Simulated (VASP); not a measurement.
# Fe (Fm-3m) in VASP: notebook, part 3 of 3

VASP 6.6.1. The steps go on from the part before.

### 6 Electric field gradients, PBE, collinear spin, ferromagnetic start (volume scaled by 1.06)

The input, INCAR:

```
  PREC = Accurate
  ENCUT = 520
  EDIFF = 1E-8
  ISMEAR = -1
  SIGMA = 0.05
  LREAL = F
  LASPH = T
  NELM = 150
  ALGO = Normal
  ISIF = 2
  LWAVE = F
  LCHARG = F
  ISPIN = 2
  MAGMOM = 3
  LORBIT = 11
  LMAXMIX = 4
  GGA = PE
  LEFG = T
  NBANDS = 14
```

The input, KPOINTS:

```
Automatic mesh
0
Gamma
  18 18 18
```

The input, POSCAR:

```
Fe
1.0
    0.0000000000      1.7754728505      1.7754728505
    1.7754728505      0.0000000000      1.7754728505
    1.7754728505      1.7754728505      0.0000000000
Fe
1
Direct
    0.0000000000      0.0000000000      0.0000000000
```

Potentials or basis: VASP PAW PBE potentials, release 64 (Fe).

Launch:

```bash
> cat potpaw_PBE.64/Fe/POTCAR > POTCAR
> mpirun -np 1 vasp_std > vasp.out
```

OUTCAR:

```text
PREC = Accurate
   ENCUT = 520
   EDIFF = 1E-8
   ISMEAR = -1
   LREAL = F
   LASPH = T
   NELM = 150
   ISIF = 2
   ISPIN = 2
   LORBIT = 11
   GGA = PE

 ion  position               nearest neighbor table
   1  0.000  0.000  0.000-

  LATTYP: Found a face centered cubic cell.
 ALAT       =     3.5509457010

  Lattice vectors:

 A1 = (   0.0000000000,   1.7754728505,   1.7754728505)
 A2 = (   1.7754728505,   0.0000000000,   1.7754728505)
 A3 = (   1.7754728505,   1.7754728505,   0.0000000000)

Analysis of symmetry for initial positions (statically):
=====================================================================
 Subroutine PRICEL returns:
 Original cell was already a primitive cell.

 Routine SETGRP: Setting up the symmetry group for a
 face centered cubic supercell.

 Subroutine GETGRP returns: Found 48 space group operations
 (whereof 48 operations were pure point group operations)
 out of a pool of 48 trial point group operations.

The static configuration has the point symmetry O_h .

Analysis of symmetry for dynamics (positions and initial velocities):
=====================================================================
 Subroutine PRICEL returns:
 Original cell was already a primitive cell.

 Routine SETGRP: Setting up the symmetry group for a
 face centered cubic supercell.

 Subroutine GETGRP returns: Found 48 space group operations
 (whereof 48 operations were pure point group operations)
 out of a pool of 48 trial point group operations.

The dynamic configuration has the point symmetry O_h .

Analysis of structural, dynamic, and magnetic symmetry:
=====================================================================
 Subroutine PRICEL returns:
 Original cell was already a primitive cell.

 Routine SETGRP: Setting up the symmetry group for a
 face centered cubic supercell.

 Subroutine GETGRP returns: Found 48 space group operations
 (whereof 48 operations were pure point group operations)
 out of a pool of 48 trial point group operations.

The overall configuration has the point symmetry O_h .

 Subroutine INISYM returns: Found 48 space group operations
 (whereof 48 operations are pure point group operations),
 and found     1 'primitive' translations

----------------------------------------------------------------------------------------

                                     Primitive cell

  volume of cell :      11.1937

  direct lattice vectors                    reciprocal lattice vectors
     0.000000000  1.775472850  1.775472850    -0.281615120  0.281615120  0.281615120
     1.775472850  0.000000000  1.775472850     0.281615120 -0.281615120  0.281615120
     1.775472850  1.775472850  0.000000000     0.281615120  0.281615120 -0.281615120

  length of vectors
     2.510897785  2.510897785  2.510897785     0.487771696  0.487771696  0.487771696

  position of ions in fractional coordinates (direct lattice)
     0.000000000  0.000000000  0.000000000

  ion indices of the primitive-cell ions
   primitive index   ion index
                 1           1

----------------------------------------------------------------------------------------

 KPOINTS: Automatic mesh

Automatic generation of k-mesh.
 Grid dimensions read from file:
 generate k-points for:   18   18   18

 Generating k-lattice:

  Cartesian coordinates                     Fractional coordinates (reciprocal lattice)
    -0.015645284  0.015645284  0.015645284     0.055555556  0.000000000  0.000000000
[... 112 lines left out ...]

 spin component 1

 k-point     1 :       0.0000    0.0000    0.0000
  band No.  band energies     occupation
      1      -2.5341      1.00000
      2       4.0288      1.00000
      3       4.0288      1.00000
      4       4.0288      1.00000
      5       4.9672      1.00000
      6       4.9672      1.00000
      7      28.5211      0.00000
      8      33.1379      0.00000
      9      33.1379      0.00000
     10      33.1379      0.00000
     11      36.2970      0.00000
     12      36.2970      0.00000
     13      36.2970      0.00000
     14      38.5143      0.00000
[... 379 lines left out ...]
      3       4.1291      1.00000
      4       4.1880      1.00000
      5       5.0208      1.00000
      6       5.4129      0.99998
      7      21.5339      0.00000
      8      27.7459      0.00000
      9      31.0601      0.00000
     10      33.4361      0.00000
     11      35.6015      0.00000
     12      35.6282      0.00000
     13      39.8977      0.00000
     14      41.5876      0.00000

 [... further k-points ...]

 spin component 2

 k-point     1 :       0.0000    0.0000    0.0000
  band No.  band energies     occupation
      1      -2.4149      1.00000
      2       5.0245      1.00000
      3       5.0245      1.00000
      4       5.0245      1.00000
      5       6.8827      0.00000
      6       6.8828      0.00000
      7      28.2982      0.00000
      8      33.4371      0.00000
      9      33.4371      0.00000
     10      33.4371      0.00000
     11      36.5876      0.00000
     12      36.5876      0.00000
     13      36.5876      0.00000
     14      38.0855      0.00000
[... 379 lines left out ...]
      3       5.3639      0.99999
      4       5.4274      0.99997
      5       6.6640      0.00000
      6       7.0775      0.00000
      7      21.8965      0.00000
      8      27.8109      0.00000
      9      31.2524      0.00000
     10      33.8086      0.00000
     11      35.7220      0.00000
     12      35.9287      0.00000
     13      40.0157      0.00000
     14      42.1358      0.00000

 [... further k-points ...]

------------------------ aborting loop because EDIFF is reached ----------------------------------------

  FORCE on cell =-STRESS in cart. coord.  units (eV):
  Direction    XX          YY          ZZ          XY          YZ          ZX
  --------------------------------------------------------------------------------------
  -------------------------------------------------------------------------------------
  Total       -0.6940552     -0.6940552     -0.6940552      0.0000000      0.0000000      0.0000000
  in kB      -99.3419087    -99.3419087    -99.3419087      0.0000000      0.0000000      0.0000000
  external PRESSURE =     -99.3419087 kB  Pullay stress =       0.0000000 kB

 VOLUME and BASIS-vectors are now :
 -----------------------------------------------------------------------------
  energy-cutoff  :      520.00
  volume of cell :       11.19
      direct lattice vectors                 reciprocal lattice vectors
     0.000000000  1.775472850  1.775472850    -0.281615120  0.281615120  0.281615120
     1.775472850  0.000000000  1.775472850     0.281615120 -0.281615120  0.281615120
     1.775472850  1.775472850  0.000000000     0.281615120  0.281615120 -0.281615120

 POSITION                                       TOTAL-FORCE (eV/Angst)
 -----------------------------------------------------------------------------------
      0.00000      0.00000      0.00000        -0.000000      0.000000     -0.000000
 -----------------------------------------------------------------------------------
    total drift:                                0.000000      0.000000      0.000000

  FREE ENERGIE OF THE ION-ELECTRON SYSTEM (eV)
  ---------------------------------------------------
  free  energy   TOTEN  =        -8.0790690770 eV

  energy  without entropy=       -8.0649338259  energy(sigma->0) =       -8.07200145

 Electric field gradients (V/A^2)
---------------------------------------------------------------------
 ion       V_xx      V_yy      V_zz      V_xy      V_xz      V_yz
---------------------------------------------------------------------
   1      -0.000    -0.000    -0.000    -0.001    -0.001    -0.001
---------------------------------------------------------------------

 Electric field gradients after diagonalization (V/A^2)
 (convention: |V_zz| > |V_xx| > |V_yy|)
----------------------------------------------------------------------
 ion       V_xx      V_yy      V_zz     asymmetry (V_yy - V_xx)/ V_zz
----------------------------------------------------------------------
   1       0.001     0.001    -0.001       0.000
----------------------------------------------------------------------

           NMR quadrupolar parameters

 Cq : quadrupolar parameter    Cq=e*Q*V_zz/h
 eta: asymmetry parameters     (V_yy - V_xx)/ V_zz
 Q  : nuclear electric quadrupole moment in mb (millibarn)
----------------------------------------------------------------------
 ion       Cq(MHz)       eta       Q (mb)
----------------------------------------------------------------------
   1      -0.000       0.000       1.000
----------------------------------------------------------------------

 total charge

# of ion       s       p       d       tot
------------------------------------------
    1        0.495   0.550   6.249   7.294

 magnetization (x)

# of ion       s       p       d       tot
------------------------------------------
    1       -0.008  -0.028   1.357   1.321
```

stdout:

```text
POSCAR found type information on POSCAR Fe
 POSCAR found :  1 types and       1 ions
 scaLAPACK will be used
 LDA part: xc-table for (Slater+PW92), standard interpolation
 POSCAR, INCAR and KPOINTS ok, starting setup
 FFT: planning ... GRIDC
 FFT: planning ... GRID_SOFT
 FFT: planning ... GRID
 WAVECAR not read
 entering main loop
ion   1
```

It took 62 s on 1 thread of Intel Xeon Platinum 8124M at 3.00GHz (Skylake/Cascade Lake), shared host; peak memory 0.17 GiB.

Results:

| Quantity | Value |
| --- | --- |
| Free energy | -8.0791 eV |
| Pressure | -9.9 GPa |
| Net moment | 1.33 μB per cell |
| Site moments | Fe +1.32 μB |
| Valence electrons inside the program's atomic spheres | Fe 7.29 |

Levels at points of the mesh, in eV from the Fermi level:
Spin up:
```tsv
k point	band 1	band 2	band 3	band 4	band 5	band 6	band 7	band 8	band 9	band 10
(0.00, 0.00, 0.00)	-8.48	-1.92	-1.92	-1.92	-0.98	-0.98	22.57	27.19	27.19	27.19
(0.50, 0.00, 0.00)	-4.70	-2.22	-2.22	0.07	0.18	0.18	7.10	21.17	25.12	25.12
(0.50, 0.50, 0.00)	-4.98	-4.10	-0.11	0.56	0.56	2.89	10.28	15.08	15.08	20.19
```
Spin down:
```
           k point  band 1  band 2  band 3  band 4  band 5  band 6
(0.00, 0.00, 0.00)   -8.36   -0.92   -0.92   -0.92    0.93    0.93
(0.50, 0.00, 0.00)   -4.10   -0.79   -0.79    0.15    1.66    1.66
(0.50, 0.50, 0.00)   -3.82   -3.31    1.71    1.71    1.89    3.00
```

Caveat: without QUAD_EFG the Cq values of the log hold for a quadrupole moment of 1 mb, not for the nuclei.

### 7 Summary

| cell | gap on the mesh (eV) | pressure (GPa) | moment (μB) |
| --- | --- | --- | --- |
| a = 2.413 Å, angles 60.0°, 1 atom | none | 13.9 | 0.73 |
| a = 2.446 Å, angles 60.0°, 1 atom | none | 4.1 | 0.96 |
| a = 2.463 Å, angles 60.0°, 1 atom | none | -0.2 | 1.05 |
| a = 2.479 Å, angles 60.0°, 1 atom | none | -4.3 | 1.11 |
| a = 2.511 Å, angles 60.0°, 1 atom | none | -9.9 | 1.33 |

Alike in all rows: task electric field gradients; level PBE; potentials or basis VASP PAW PBE potentials, release 64 (Fe); spin collinear, ferromagnetic start; k mesh 18 × 18 × 18; cutoff (eV) 520; smearing fermi-dirac 0.05 eV.

Total energies depend on the potentials used, so only differences within one code and one set of settings carry meaning.
